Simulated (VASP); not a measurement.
# Ir4O in VASP: notebook

Runs on Ir4O. Level: PBE. Tasks: single point.

Everything below comes from runs of VASP 6.6.1. Logs are shortened: lines on timing, memory, paths and dates and some standing lists are left out, and cuts for length are marked.

### Step 1. The cell of the first run

The cell holds a slab with vacuum, 5 atoms: a = 2.737 Å, b = 3.870 Å, c = 19.460 Å, α = 90.00°, β = 90.00°, γ = 90.00°.

### Step 2. Single point, PBE

File INCAR:

```
SYSTEM = Ir4O
PREC = Accurate
ENCUT = 520
EDIFF = 1E-7
ISMEAR = 0
SIGMA = 0.1
LREAL = .False.
LASPH = .True.
NELM = 80
ALGO = Normal
ISIF = 2
LWAVE = .False.
LCHARG = .True.
LDIPOL = .True.
IDIPOL = 3
DIPOL = 0.5 0.5 0.342
GGA = PE
LELF = .True.
LVHAR = .True.
LVACPOTAV = .True.
NBANDS = 29
```

File KPOINTS:

```
Automatic mesh
0
Gamma
  10 7 1
  0 0 0
```

File POSCAR:

```
Ir4O
1.0
    2.7367600872      0.0000000000      0.0000000000
    0.0000000000      3.8703632323      0.0000000000
    0.0000000000      0.0000000000     19.4599433740
Ir O
4 1
Direct
    0.5000000000      0.5000000000      0.2055504440
    0.0000000000      0.0000000000      0.2758682253
    0.5000000000      0.5000000000      0.3454282602
    0.0000000000      0.0000000000      0.4090424736
    0.3333333333      0.2500000000      0.4734195684
```

Potentials or basis: VASP PAW PBE potentials, release 64 (Ir, O).

Command:

```console
cat potpaw_PBE.64/Ir/POTCAR potpaw_PBE.64/O/POTCAR > POTCAR
mpirun -np 1 vasp_std > vasp.out
```

OUTCAR:

```text
SYSTEM = Ir4O
   PREC = Accurate
   ENCUT = 520
   EDIFF = 1E-7
   ISMEAR = 0
   LREAL = .False.
   LASPH = .True.
   NELM = 80
   ISIF = 2
   GGA = PE

 ion  position               nearest neighbor table
   1  0.500  0.500  0.206-   3 2.72   2 2.74   2 2.74   2 2.74   2 2.74
   2  0.000  0.000  0.276-   4 2.59   3 2.73   3 2.73   3 2.73   3 2.73   1 2.74   1 2.74   1 2.74
                             1 2.74
   3  0.500  0.500  0.345-   4 2.67   4 2.67   4 2.67   4 2.67   1 2.72   2 2.73   2 2.73   2 2.73
                             2 2.73
   4  0.000  0.000  0.409-   5 1.83   5 2.42   2 2.59   3 2.67   3 2.67   3 2.67   3 2.67
   5  0.333  0.250  0.473-   4 1.83   4 2.42

  LATTYP: Found a simple orthorhombic cell.
 ALAT       =     2.7367600872
 B/A-ratio  =     1.4142135624
 C/A-ratio  =     7.1105770159

  Lattice vectors:

 A1 = (   2.7367600872,   0.0000000000,   0.0000000000)
 A2 = (   0.0000000000,   3.8703632323,   0.0000000000)
 A3 = (   0.0000000000,   0.0000000000,  19.4599433740)

Analysis of symmetry for initial positions (statically):
=====================================================================
 Subroutine PRICEL returns:
 Original cell was already a primitive cell.

 Routine SETGRP: Setting up the symmetry group for a
 simple orthorhombic supercell.

 Subroutine GETGRP returns: Found  1 space group operations
 (whereof  1 operations were pure point group operations)
 out of a pool of  8 trial point group operations.

The static configuration has the point symmetry C_1 .

Analysis of symmetry for dynamics (positions and initial velocities):
=====================================================================
 Subroutine PRICEL returns:
 Original cell was already a primitive cell.

 Routine SETGRP: Setting up the symmetry group for a
 simple orthorhombic supercell.

 Subroutine GETGRP returns: Found  1 space group operations
 (whereof  1 operations were pure point group operations)
 out of a pool of  8 trial point group operations.

The dynamic configuration has the point symmetry C_1 .

 Subroutine INISYM returns: Found  1 space group operations
 (whereof  1 operations are pure point group operations),
 and found     1 'primitive' translations

----------------------------------------------------------------------------------------

                                     Primitive cell

  volume of cell :     206.1247

  direct lattice vectors                    reciprocal lattice vectors
     2.736760087  0.000000000  0.000000000     0.365395566  0.000000000  0.000000000
     0.000000000  3.870363232  0.000000000     0.000000000  0.258373682  0.000000000
     0.000000000  0.000000000 19.459943374     0.000000000  0.000000000  0.051387611

  length of vectors
     2.736760087  3.870363232 19.459943374     0.365395566  0.258373682  0.051387611

  position of ions in fractional coordinates (direct lattice)
     0.500000000  0.500000000  0.205550444
     0.000000000  0.000000000  0.275868225
     0.500000000  0.500000000  0.345428260
     0.000000000  0.000000000  0.409042474
     0.333333333  0.250000000  0.473419568

  ion indices of the primitive-cell ions
   primitive index   ion index
                 1           1
                 2           2
                 3           3
                 4           4
                 5           5

----------------------------------------------------------------------------------------

 KPOINTS: Automatic mesh

Automatic generation of k-mesh.
 Grid dimensions read from file:
 generate k-points for:   10    7    1

 Generating k-lattice:

  Cartesian coordinates                     Fractional coordinates (reciprocal lattice)
     0.036539557  0.000000000  0.000000000     0.100000000  0.000000000  0.000000000
     0.000000000  0.036910526  0.000000000     0.000000000  0.142857143  0.000000000
     0.000000000  0.000000000  0.051387611     0.000000000  0.000000000  1.000000000

  Length of vectors
     0.036539557  0.036910526  0.051387611

  Shift w.r.t. Gamma in fractional coordinates (k-lattice)
     0.000000000  0.000000000  0.000000000

 Subroutine IBZKPT returns following result:
 ===========================================

 Found     36 irreducible k-points:

 Following reciprocal coordinates:
            Coordinates               Weight
  0.000000  0.000000  0.000000      1.000000
  0.100000  0.000000  0.000000      2.000000
  0.200000  0.000000  0.000000      2.000000
  0.300000  0.000000  0.000000      2.000000
  0.400000  0.000000  0.000000      2.000000
  0.500000  0.000000  0.000000      1.000000
[... 16 lines left out ...]
  0.300000 -0.285714  0.000000      2.000000
  0.400000  0.285714  0.000000      2.000000
 [... further k-points ...]
   k-points           NKPTS =     36   k-points in BZ     NKDIM =     36   number of bands    NBANDS=     29
   number of dos      NEDOS =    301   number of ions     NIONS =      5
   total plane-waves  NPLWV =  90000
   dimension x,y,z NGX =    20 NGY =   30 NGZ =  150
   dimension x,y,z NGXF=    40 NGYF=   60 NGZF=  300
   ions per type =               4   1
   NGX,Y,Z   is equivalent  to a cutoff of  12.15, 12.89, 12.81 a.u.
   NGXF,Y,Z  is equivalent  to a cutoff of  24.30, 25.77, 25.63 a.u.
 SYSTEM =  Ir4O
   PREC   = accura    normal or accurate (medium, high low for compatibility)
   ISTART =      0    job   : 0-new  1-cont  2-samecut
   ICHARG =      2    charge: 1-file 2-atom 10-const
   ISPIN  =      1    spin polarized calculation?
   LNONCOLLINEAR =      F non collinear calculations
   LSORBIT =      F    spin-orbit coupling
   LASPH  =      T    aspherical Exc in radial PAW
   ENCUT  =  520.0 eV  38.22 Ry    6.18 a.u.   5.09  7.20 36.18*2*pi/ulx,y,z
   NELM   =     80;   NELMIN=  2; NELMDL= -5     # of ELM steps
   EDIFF  = 0.1E-06   stopping-criterion for ELM
   LREAL  =      F    real-space projection
   EDIFFG = 0.1E-05   stopping-criterion for IOM
   NSW    =      0    number of steps for IOM
   IBRION =     -1    ionic relax: 0-MD 1-quasi-New 2-CG
   NFREE  =      0    steps in history (QN), initial steepest desc. (CG)
   ISIF   =      2    stress and relaxation
   ISYM   =      2    0-nonsym 1-usesym 2-fastsym
   POTIM  = 0.5000    time-step for ionic-motion
   TEBEG  =    0.0;   TEEND  =   0.0 temperature during run
   PSTRESS=    0.0 pullay stress
   NELECT =      42.0000    total number of electrons
   NUPDOWN=      -1.0000    fix difference up-down
   EMIN   =  10.00;   EMAX   =-10.00  energy-range for DOS
   EFERMI =   0.00;   METHOD = LEGACY
   ISMEAR =     0;   SIGMA  =   0.10  broadening in eV -4-tet -1-fermi 0-gaus
   EFERMI_NEDOS =   21; number of points for ismear=-14 and -15
   IALGO  =     38    algorithm
   IMIX   =      4    mixing-type and parameters
     AMIX     =   0.40;   BMIX     =  1.00
     AMIX_MAG =   1.60;   BMIX_MAG =  1.00
  volume/ion in A,a.u.               =      41.22       278.20
  Fermi-wavevector in a.u.,A,eV,Ry     =   0.963344  1.820456 12.626629  0.928031
  Thomas-Fermi vector in A             =   2.092881
   LORBIT       =      0    0 simple, 1 ext, 2 COOP (PROOUT), +10 PAW based schemes
   GGA     = PE    functional components
   LHFCALC =     F    Hartree Fock is set to
   AEXX    =    0.0000 exact exchange contribution
   IVDW    =     0    specifies the selected vdW correction
   LEPSILON=     F    determine dielectric tensor
   LRPA    =     F    only Hartree local field effects (RPA)
 non-spin polarized calculation
 Gauss-broadening in eV      SIGMA  =   0.10
  energy-cutoff  :      520.00
  volume of cell :      206.12
 maximum number of plane-waves:      5602
   NGX = 11   NGY = 15   NGZ = 73

 dipolmoment           0.000000      0.000000     -0.100996 electrons x Angstroem

 number of electron      42.0000000 magnetization

 dipolmoment           0.000000      0.000000      0.091054 electrons x Angstroem

 Free energy of the ion-electron system (eV)
  ---------------------------------------------------
  ext. energy  EPLUGINS =         0.00000000
  ---------------------------------------------------
  free energy    TOTEN  =       -37.11406774 eV

  energy without entropy =      -37.07750635  energy(sigma->0) =      -37.09578705

 E-fermi :  -1.1435     XC(G=0):  -5.2895

 val. band max:       -1.1448252202   @ k =   0.0000   0.1429   0.0000
 cond. band min:      -1.1350081401   @ k =   0.2000  -0.2857   0.0000
 fundamental gap:      0.0098170802
 Fermi energy:        -1.1435171917

 k-point     1 :       0.0000    0.0000    0.0000
  band No.  band energies     occupation
      1     -19.8896      2.00000
      2     -10.7127      2.00000
      3      -8.4662      2.00000
      4      -7.9485      2.00000
      5      -7.6746      2.00000
      6      -6.8932      2.00000
[... 21 lines left out ...]
     28       3.0475      0.00000
     29       4.1318      0.00000

 k-point     2 :       0.1000    0.0000    0.0000
  band No.  band energies     occupation
      1     -19.8469      2.00000
      2     -10.4552      2.00000
      3      -8.2161      2.00000
      4      -7.6946      2.00000
      5      -7.5779      2.00000
      6      -6.7321      2.00000
[... 21 lines left out ...]
     28       3.5284      0.00000
     29       4.4464      0.00000

 k-point     3 :       0.2000    0.0000    0.0000
  band No.  band energies     occupation
      1     -19.7366      2.00000
      2      -9.7809      2.00000
      3      -7.7870      2.00000
      4      -7.3588      2.00000
      5      -7.1968      2.00000
      6      -6.8493      2.00000
[... 21 lines left out ...]
     28       4.3934      0.00000
     29       5.2555      0.00000

 k-point     4 :       0.3000    0.0000    0.0000
  band No.  band energies     occupation
      1     -19.6023      2.00000
      2      -9.0212      2.00000
      3      -7.7898      2.00000
      4      -7.4294      2.00000
      5      -7.2085      2.00000
      6      -6.9554      2.00000
[... 597 lines left out ...]
     28       4.1520      0.00000
     29       5.4577      0.00000

 k-point    23 :       0.3000   -0.2857    0.0000
  band No.  band energies     occupation
      1     -19.5879      2.00000
      2      -8.4277      2.00000
      3      -7.5568      2.00000
      4      -7.2845      2.00000
      5      -6.8984      2.00000
      6      -6.6206      2.00000
[... 21 lines left out ...]
     28       4.3124      0.00000
     29       5.4020      0.00000

 k-point    24 :       0.4000    0.2857    0.0000
  band No.  band energies     occupation
      1     -19.4834      2.00000
      2      -8.3939      2.00000
      3      -7.8654      2.00000
      4      -7.3116      2.00000
      5      -7.1196      2.00000
      6      -6.7749      2.00000
[... 21 lines left out ...]
     28       4.9471      0.00000
     29       5.6978      0.00000

 [... further k-points ...]
[... 5 lines left out ...]
  --------------------------------------------------------------------------------------
  -------------------------------------------------------------------------------------
  Total       -3.7992072     -1.6690340      0.9376601      1.4809782     -0.1943798      1.6995178
  in kB      -29.5306864    -12.9731592      7.2882955     11.5114289     -1.5108863     13.2101054
  external PRESSURE =     -11.7385167 kB  Pullay stress =       0.0000000 kB

 VOLUME and BASIS-vectors are now :
 -----------------------------------------------------------------------------
  energy-cutoff  :      520.00
  volume of cell :      206.12
      direct lattice vectors                 reciprocal lattice vectors
     2.736760087  0.000000000  0.000000000     0.365395566  0.000000000  0.000000000
     0.000000000  3.870363232  0.000000000     0.000000000  0.258373682  0.000000000
     0.000000000  0.000000000 19.459943374     0.000000000  0.000000000  0.051387611

 POSITION                                       TOTAL-FORCE (eV/Angst)
 -----------------------------------------------------------------------------------
      1.36838      1.93518      4.00000         0.019713     -0.054852      1.102693
      0.00000      0.00000      5.36838        -0.337992     -0.526460     -1.439068
      1.36838      1.93518      6.72201         0.192191      0.748643     -0.995723
      0.00000      0.00000      7.95994        -0.783280      0.510253      1.014599
      0.91225      0.96759      9.21272         0.909367     -0.677583      0.317499
 -----------------------------------------------------------------------------------
    total drift:                               -0.000431     -0.000088     -0.000535

  FREE ENERGIE OF THE ION-ELECTRON SYSTEM (eV)
  ---------------------------------------------------
  free  energy   TOTEN  =       -37.1140677389 eV

  energy  without entropy=      -37.0775063515  energy(sigma->0) =      -37.09578705

 vacuum level on the upper side and lower side of the slab         5.582         4.026
```

Wall time 3.1 min (1 thread of AMD EPYC 9R45 (Zen 5), shared host); peak memory 0.36 GiB.

Results:

* Free energy: -37.1141 eV
* Largest force: 1.569 eV/Å
* Band gap on the k mesh: zero (bands 21 and 22 overlap by 0.90 eV)

Forces in eV/Å, atoms in the order of the input:
```
Ir   0.020 -0.055  1.103
Ir  -0.338 -0.526 -1.439
Ir   0.192  0.749 -0.996
Ir  -0.783  0.510  1.015
O    0.909 -0.678  0.317
```

Levels at points of the mesh, in eV from the Fermi level:
```tsv
k point	band 19	band 20	band 21	band 22	band 23	band 24
(0.00, 0.00, 0.00)	-1.21	-0.80	-0.44	-0.20	0.05	0.34
(0.50, 0.00, 0.00)	0.21	0.45	0.66	0.80	1.06	1.67
```

Caveat: spin-orbit coupling is left out, which moves the levels of the heavy elements.

### Step 3. Single point, PBE

File INCAR:

```
ALGO = Normal
DIPOL = 0.5 0.5 0.344
EDIFF = 1E-7
ENCUT = 520
GGA = PE
IDIPOL = 3
ISIF = 2
ISMEAR = 0
LASPH = T
LCHARG = F
LDIPOL = T
LREAL = F
LWAVE = F
NBANDS = 29
NELM = 100
PREC = Accurate
SIGMA = 0.1
```

File KPOINTS:

```
k-points
0
Gamma
  10 7 1
```

Changes to POSCAR since step 2:

```diff
@@ -12,2 +12,2 @@
     0.0000000000      0.0000000000      0.4090424736
-    0.3333333333      0.2500000000      0.4734195684
+    0.1666666667      0.2500000000      0.4820659565
```

Potentials or basis: VASP PAW PBE potentials, release 64 (Ir, O).

Command:

```console
cat potpaw_PBE.64/Ir/POTCAR potpaw_PBE.64/O/POTCAR > POTCAR
mpirun -np 1 vasp_std > vasp.out
```

Run time: 3.7 min. Hardware: 1 thread of AMD EPYC 9R45 (Zen 5), shared host; peak memory 0.36 GiB.

The run converged. Its results:

```
Free energy            : -37.2493 eV
Largest force          : 1.617 eV/Å
Band gap on the k mesh : zero (bands 21 and 22 overlap by 0.94 eV)
```

Forces in eV/Å, atoms in the order of the input:
```
Ir  -0.016 -0.011  0.975
Ir  -0.176 -0.562 -1.506
Ir  -0.030  0.909 -0.627
Ir   1.109  0.182  0.676
O   -0.886 -0.518  0.481
```

Levels at points of the mesh, in eV from the Fermi level:
| k point | band 19 | band 20 | band 21 | band 22 | band 23 | band 24 |
| --- | --- | --- | --- | --- | --- | --- |
| (0.00, 0.00, 0.00) | -1.16 | -0.94 | -0.37 | -0.11 | 0.19 | 0.42 |
| (0.50, 0.00, 0.00) | 0.13 | 0.57 | 0.65 | 0.86 | 1.10 | 1.96 |

Caveat: spin-orbit coupling is left out, which moves the levels of the heavy elements.
